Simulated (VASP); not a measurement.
# GeSe (Pnma) in VASP: further runs

The runs below take GeSe through single point, with PBE.

Program: VASP 6.6.1. These are calculated values, not measurements. Logs are shortened: lines on timing, memory, paths and dates and some standing lists are left out, and cuts for length are marked.

### Step 1. The cell of the first run

Symmetry: Pnma, No. 62, orthorhombic system. Conventional cell: a = 10.599 Å, b = 3.771 Å, c = 4.310 Å, α = 90.00°, β = 90.00°, γ = 90.00°. Ge (site symmetry m) has 6 Se at 2.57 to 3.22 Å and 2 Ge at 3.22 Å within 3.4 Å. Within 3.4 Å of Se (site symmetry m) lie 6 Ge at 2.57 to 3.22 Å.

### Step 2. Single point, PBE (21.54 Å³/atom)

Input file INCAR:

```
SYSTEM = GeSe
  PREC = Accurate
  ENCUT = 500
  EDIFF = 1E-6
  ISMEAR = -1
  SIGMA = 0.02
  LREAL = .False.
  LASPH = .True.
  NELM = 120
  ALGO = Normal
  ISIF = 2
  LWAVE = .False.
  LCHARG = .True.
  GGA = PE
  LELF = .True.
  LVHAR = .True.
  NBANDS = 50
  GGA_COMPAT = .False.
```

Input file KPOINTS:

```
Automatic mesh
0
Gamma
  4 11 10
  0 0 0
```

Input file POSCAR:

```
GeSe
1.0
   10.5991216963      0.0000000000      0.0000000000
    0.0000000000      3.7714065186      0.0000000000
    0.0000000000      0.0000000000      4.3101788784
Ge Se
4 4
Direct
    0.1149699749      0.2500000000      0.1093219679
    0.8850300251      0.7500000000      0.8906780321
    0.3850300251      0.7500000000      0.6093219679
    0.6149699749      0.2500000000      0.3906780321
    0.8553812058      0.2500000000      0.4927170197
    0.1446187942      0.7500000000      0.5072829803
    0.6446187942      0.7500000000     -0.0072829803
    0.3553812058      0.2500000000      0.0072829803
```

Potentials or basis: VASP PAW PBE potentials, release 64 (Ge_d, Se).

On the command line:

```
cat potpaw_PBE.64/Ge_d/POTCAR potpaw_PBE.64/Se/POTCAR > POTCAR
mpirun -np 1 vasp_std > vasp.out
```

OUTCAR:

```text
SYSTEM = GeSe
   PREC = Accurate
   ENCUT = 500
   EDIFF = 1E-6
   ISMEAR = -1
   LREAL = .False.
   LASPH = .True.
   NELM = 120
   ISIF = 2
   GGA = PE

 ion  position               nearest neighbor table
   1  0.115  0.250  0.109-   6 2.57   6 2.57   8 2.59
   2  0.885  0.750  0.891-   5 2.57   5 2.57   7 2.59
   3  0.385  0.750  0.609-   8 2.57   8 2.57   6 2.59
   4  0.615  0.250  0.391-   7 2.57   7 2.57   5 2.59
   5  0.855  0.250  0.493-   2 2.57   2 2.57   4 2.59
   6  0.145  0.750  0.507-   1 2.57   1 2.57   3 2.59
   7  0.645  0.750  0.993-   4 2.57   4 2.57   2 2.59
   8  0.355  0.250  0.007-   3 2.57   3 2.57   1 2.59

  LATTYP: Found a simple orthorhombic cell.
 ALAT       =     3.7714065186
 B/A-ratio  =     1.1428571429
 C/A-ratio  =     2.8103896104

  Lattice vectors:

 A1 = (   0.0000000000,   3.7714065186,   0.0000000000)
 A2 = (   0.0000000000,   0.0000000000,   4.3101788784)
 A3 = (  10.5991216963,   0.0000000000,   0.0000000000)

Analysis of symmetry for initial positions (statically):
=====================================================================
 Subroutine PRICEL returns:
 Original cell was already a primitive cell.

 Routine SETGRP: Setting up the symmetry group for a
 simple orthorhombic supercell.

 Subroutine GETGRP returns: Found  8 space group operations
 (whereof  2 operations were pure point group operations)
 out of a pool of  8 trial point group operations.

The static configuration has the point symmetry S_2 .
 The point group associated with its full space group is D_2h.

Analysis of symmetry for dynamics (positions and initial velocities):
=====================================================================
 Subroutine PRICEL returns:
 Original cell was already a primitive cell.

 Routine SETGRP: Setting up the symmetry group for a
 simple orthorhombic supercell.

 Subroutine GETGRP returns: Found  8 space group operations
 (whereof  2 operations were pure point group operations)
 out of a pool of  8 trial point group operations.

The dynamic configuration has the point symmetry S_2 .
 The point group associated with its full space group is D_2h.

 Subroutine INISYM returns: Found  8 space group operations
 (whereof  2 operations are pure point group operations),
 and found     1 'primitive' translations

----------------------------------------------------------------------------------------

                                     Primitive cell

  volume of cell :     172.2934

  direct lattice vectors                    reciprocal lattice vectors
    10.599121696  0.000000000  0.000000000     0.094347440  0.000000000  0.000000000
     0.000000000  3.771406519  0.000000000     0.000000000  0.265153066  0.000000000
     0.000000000  0.000000000  4.310178878     0.000000000  0.000000000  0.232008932

  length of vectors
    10.599121696  3.771406519  4.310178878     0.094347440  0.265153066  0.232008932

  position of ions in fractional coordinates (direct lattice)
     0.114969975  0.250000000  0.109321968
     0.885030025  0.750000000  0.890678032
     0.385030025  0.750000000  0.609321968
     0.614969975  0.250000000  0.390678032
     0.855381206  0.250000000  0.492717020
     0.144618794  0.750000000  0.507282980
     0.644618794  0.750000000  0.992717020
     0.355381206  0.250000000  0.007282980

  ion indices of the primitive-cell ions
   primitive index   ion index
                 1           1
                 2           2
                 3           3
                 4           4
                 5           5
                 6           6
                 7           7
                 8           8

----------------------------------------------------------------------------------------

 KPOINTS: Automatic mesh

Automatic generation of k-mesh.
 Grid dimensions read from file:
 generate k-points for:    4   11   10

 Generating k-lattice:

  Cartesian coordinates                     Fractional coordinates (reciprocal lattice)
     0.023586860  0.000000000  0.000000000     0.250000000  0.000000000  0.000000000
     0.000000000  0.024104824  0.000000000     0.000000000  0.090909091  0.000000000
     0.000000000  0.000000000  0.023200893     0.000000000  0.000000000  0.100000000

  Length of vectors
     0.023586860  0.024104824  0.023200893

  Shift w.r.t. Gamma in fractional coordinates (k-lattice)
     0.000000000  0.000000000  0.000000000

 Subroutine IBZKPT returns following result:
 ===========================================

 Found    108 irreducible k-points:

 Following reciprocal coordinates:
            Coordinates               Weight
  0.000000  0.000000  0.000000      1.000000
  0.250000  0.000000  0.000000      2.000000
  0.500000  0.000000  0.000000      1.000000
  0.000000  0.090909  0.000000      2.000000
  0.250000  0.090909  0.000000      4.000000
  0.500000  0.090909  0.000000      2.000000
[... 16 lines left out ...]
  0.250000  0.090909  0.100000      8.000000
  0.500000  0.090909  0.100000      4.000000
 [... further k-points ...]
   k-points           NKPTS =    108   k-points in BZ     NKDIM =    108   number of bands    NBANDS=     50
   number of dos      NEDOS =    301   number of ions     NIONS =      8
   total plane-waves  NPLWV =  71680
   dimension x,y,z NGX =    80 NGY =   28 NGZ =   32
   dimension x,y,z NGXF=   160 NGYF=   56 NGZF=   64
   ions per type =               4   4
   NGX,Y,Z   is equivalent  to a cutoff of  12.55, 12.34, 12.34 a.u.
   NGXF,Y,Z  is equivalent  to a cutoff of  25.10, 24.69, 24.69 a.u.
 SYSTEM =  GeSe
   PREC   = accura    normal or accurate (medium, high low for compatibility)
   ISTART =      0    job   : 0-new  1-cont  2-samecut
   ICHARG =      2    charge: 1-file 2-atom 10-const
   ISPIN  =      1    spin polarized calculation?
   LNONCOLLINEAR =      F non collinear calculations
   LSORBIT =      F    spin-orbit coupling
   LASPH  =      T    aspherical Exc in radial PAW
   ENCUT  =  500.0 eV  36.75 Ry    6.06 a.u.  19.32  6.88  7.86*2*pi/ulx,y,z
   NELM   =    120;   NELMIN=  2; NELMDL= -5     # of ELM steps
   EDIFF  = 0.1E-05   stopping-criterion for ELM
   LREAL  =      F    real-space projection
   EDIFFG = 0.1E-04   stopping-criterion for IOM
   NSW    =      0    number of steps for IOM
   IBRION =     -1    ionic relax: 0-MD 1-quasi-New 2-CG
   NFREE  =      0    steps in history (QN), initial steepest desc. (CG)
   ISIF   =      2    stress and relaxation
   ISYM   =      2    0-nonsym 1-usesym 2-fastsym
   POTIM  = 0.5000    time-step for ionic-motion
   TEBEG  =    0.0;   TEEND  =   0.0 temperature during run
   PSTRESS=    0.0 pullay stress
   NELECT =      80.0000    total number of electrons
   NUPDOWN=      -1.0000    fix difference up-down
   EMIN   =  10.00;   EMAX   =-10.00  energy-range for DOS
   EFERMI =   0.00;   METHOD = LEGACY
   ISMEAR =    -1;   SIGMA  =   0.02  broadening in eV -4-tet -1-fermi 0-gaus
   EFERMI_NEDOS =   21; number of points for ismear=-14 and -15
   IALGO  =     38    algorithm
   IMIX   =      4    mixing-type and parameters
     AMIX     =   0.40;   BMIX     =  1.00
     AMIX_MAG =   1.60;   BMIX_MAG =  1.00
  volume/ion in A,a.u.               =      21.54       145.34
  Fermi-wavevector in a.u.,A,eV,Ry     =   1.267697  2.395599 21.865306  1.607055
  Thomas-Fermi vector in A             =   2.400831
   LORBIT       =      0    0 simple, 1 ext, 2 COOP (PROOUT), +10 PAW based schemes
   GGA     = PE    functional components
   LHFCALC =     F    Hartree Fock is set to
   AEXX    =    0.0000 exact exchange contribution
   IVDW    =     0    specifies the selected vdW correction
   LEPSILON=     F    determine dielectric tensor
   LRPA    =     F    only Hartree local field effects (RPA)
 non-spin polarized calculation
  energy-cutoff  :      500.00
  volume of cell :      172.29
 maximum number of plane-waves:      4424
 NGX is ok and might be reduce to    80

 number of electron      79.9999921 magnetization

 Free energy of the ion-electron system (eV)
  ---------------------------------------------------
  ext. energy  EPLUGINS =         0.00000000
  ---------------------------------------------------
  free energy    TOTEN  =       -33.60185602 eV

  energy without entropy =      -33.60185581  energy(sigma->0) =      -33.60185592

 E-fermi :   5.2915     XC(G=0): -10.2712

 val. band max:        5.0800623109   @ k =   0.0000   0.0000   0.3000
 cond. band min:       5.4967078157   @ k =   0.0000   0.0000   0.0000
 fundamental gap:      0.4166455048
 Fermi energy:         5.2914556622

 k-point     1 :       0.0000    0.0000    0.0000
  band No.  band energies     occupation
      1     -19.6058      2.00000
      2     -19.6005      2.00000
      3     -19.6002      2.00000
      4     -19.5972      2.00000
      5     -19.5966      2.00000
      6     -19.5961      2.00000
[... 42 lines left out ...]
     49       9.8249      0.00000
     50      10.4169      0.00000

 k-point     2 :       0.2500    0.0000    0.0000
  band No.  band energies     occupation
      1     -19.6053      2.00000
      2     -19.6021      2.00000
      3     -19.5988      2.00000
      4     -19.5971      2.00000
      5     -19.5969      2.00000
      6     -19.5964      2.00000
[... 42 lines left out ...]
     49      10.2474      0.00000
     50      10.4775      0.00000

 k-point     3 :       0.5000    0.0000    0.0000
  band No.  band energies     occupation
      1     -19.6039      2.00000
      2     -19.6039      2.00000
      3     -19.5976      2.00000
      4     -19.5976      2.00000
      5     -19.5968      2.00000
      6     -19.5968      2.00000
[... 42 lines left out ...]
     49      10.1694      0.00000
     50      10.1696      0.00000

 k-point     4 :       0.0000    0.0909    0.0000
  band No.  band energies     occupation
      1     -19.6049      2.00000
      2     -19.6002      2.00000
      3     -19.5994      2.00000
      4     -19.5978      2.00000
      5     -19.5961      2.00000
      6     -19.5959      2.00000
[... 999 lines left out ...]
 k-point    23 :       0.2500    0.0909    0.1000
  band No.  band energies     occupation
      1     -19.6043      2.00000
      2     -19.6014      2.00000
      3     -19.5985      2.00000
      4     -19.5979      2.00000
      5     -19.5964      2.00000
      6     -19.5961      2.00000
[... 42 lines left out ...]
     49       9.5545      0.00000
     50      10.2155      0.00000

 k-point    24 :       0.5000    0.0909    0.1000
  band No.  band energies     occupation
      1     -19.6030      2.00000
      2     -19.6030      2.00000
      3     -19.5979      2.00000
      4     -19.5979      2.00000
      5     -19.5965      2.00000
      6     -19.5965      2.00000
[... 42 lines left out ...]
     49      10.0057      0.00000
     50      10.0090      0.00000

 [... further k-points ...]
[... 5 lines left out ...]
  --------------------------------------------------------------------------------------
  -------------------------------------------------------------------------------------
  Total        4.4448011      5.7137618      4.3038287      0.0000000      0.0000000      0.0000000
  in kB       41.3327590     53.1329823     40.0218393      0.0000000      0.0000000      0.0000000
  external PRESSURE =      44.8291935 kB  Pullay stress =       0.0000000 kB

 VOLUME and BASIS-vectors are now :
 -----------------------------------------------------------------------------
  energy-cutoff  :      500.00
  volume of cell :      172.29
      direct lattice vectors                 reciprocal lattice vectors
    10.599121696  0.000000000  0.000000000     0.094347440  0.000000000  0.000000000
     0.000000000  3.771406519  0.000000000     0.000000000  0.265153066  0.000000000
     0.000000000  0.000000000  4.310178878     0.000000000  0.000000000  0.232008932

 POSITION                                       TOTAL-FORCE (eV/Angst)
 -----------------------------------------------------------------------------------
      1.21858      0.94285      0.47120        -0.014823     -0.000000     -0.020198
      9.38054      2.82855      3.83898         0.014823     -0.000000      0.020198
      4.08098      2.82855      2.62629         0.014823     -0.000000     -0.020198
      6.51814      0.94285      1.68389        -0.014823     -0.000000      0.020198
      9.06629      0.94285      2.12370        -0.002170      0.000000     -0.018792
      1.53283      2.82855      2.18648         0.002170      0.000000      0.018792
      6.83239      2.82855      4.27879         0.002170     -0.000000     -0.018792
      3.76673      0.94285      0.03139        -0.002170     -0.000000      0.018792
 -----------------------------------------------------------------------------------
    total drift:                                0.000000      0.000000     -0.000000

  FREE ENERGIE OF THE ION-ELECTRON SYSTEM (eV)
  ---------------------------------------------------
  free  energy   TOTEN  =       -33.6018560214 eV

  energy  without entropy=      -33.6018558095  energy(sigma->0) =      -33.60185592
```

Wall time 6.6 min (1 thread of Intel Xeon 6975P-C (Granite Rapids), shared host); peak memory 0.71 GiB.

Results:

| Quantity | Value |
| --- | --- |
| Free energy | -33.6019 eV |
| Pressure | 4.5 GPa |
| Largest force | 0.025 eV/Å |
| Band gap on the k mesh | 0.42 eV (least direct gap 0.63 eV) |

Forces in eV/Å, atoms in the order of the input:
```
Ge  -0.015  0.000 -0.020
Ge   0.015  0.000  0.020
Ge   0.015  0.000 -0.020
Ge  -0.015  0.000  0.020
Se  -0.002  0.000 -0.019
Se   0.002  0.000  0.019
Se   0.002  0.000 -0.019
Se  -0.002  0.000  0.019
```

Levels at points of the mesh, in eV from the valence-band top:
```
           k point  band 38  band 39  band 40  band 41  band 42  band 43
(0.00, 0.00, 0.00)    -1.19    -1.04    -0.22     0.42     2.74     2.77
(0.50, 0.00, 0.00)    -1.74    -0.52    -0.52     2.33     2.33     2.54
(0.00, 0.00, 0.50)    -1.01    -0.31    -0.31     1.22     1.22     1.78
(0.50, 0.00, 0.50)    -0.53    -0.43    -0.43     1.23     1.23     1.86
```

Caveat: the cell stands under pressure. A k mesh can miss the band edges.

(Part 1 of 2 ends here.)
